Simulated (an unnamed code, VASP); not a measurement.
# As2CO3 in VASP and in the unnamed code

```xyz
6
Lattice="5.5991 0.0000 0.0000 -2.7995 4.8489 0.0000 0.0000 0.0000 2.8727" Properties=species:S:1:pos:R:3 pbc="T T T"
As    0.0000    3.2326    0.0000
As    2.7995    1.6163    0.0000
C     0.0000    0.0000    0.0000
O     2.7995    0.0000    1.4363
O    -1.3998    2.4245    1.4363
O     1.3998    2.4245    1.4363
```

Change from the starting cell: species swapped into the LaAl2Pt3 type (P6/mmm, No. 191).

Alike in both runs: functional PBE; k mesh 12 × 12 × 14; occupations gaussian, width 0.1 eV; no spin polarisation.

The unnamed code relaxed the structure, and its values are those at the end. VASP's run is a single point on that final structure, the one shown.

|  | VASP | unnamed code |
| --- | --- | --- |
| version | VASP 6.6.1 | unnamed code |
| potentials or method | VASP PAW PBE potentials, release 64 (As, C, O) | scalar-relativistic, plane waves, PAW |
| plane-wave cutoff (eV) | 520 | 420 |
| valence electrons in the cell | 32 | 52 |

The unnamed code gave:

| Property | Result |
| --- | --- |
| gap on the k mesh at the Fermi level (eV) | none |
| pressure (GPa) | 0.0 |

Estimate VASP's values.

gap on the k mesh at the Fermi level (eV): none; pressure (GPa): -0.1.

A gap of «none» marks a metal or a gap that the smearing closes. With one functional, cell and mesh, what is left measures potentials, basis and numerics. VASP's potentials hold 32 valence electrons a cell and the unnamed code's 52, so a difference there can come from the potentials and not from the codes.

Cost of the runs:

- unnamed code: 122 s of wall time on 1 thread of an Arm Neoverse N1, started by `dft run input.yaml --threads 1 --pin off --max-ram 2560MiB --backend cpu --events-out ev --progress --plain --runs-dir out`.

Each time is that of a single run on a host shared with other jobs, which can slow it. The unnamed code's time covers its whole relaxation, of 3 steps. The unnamed code was a development build.
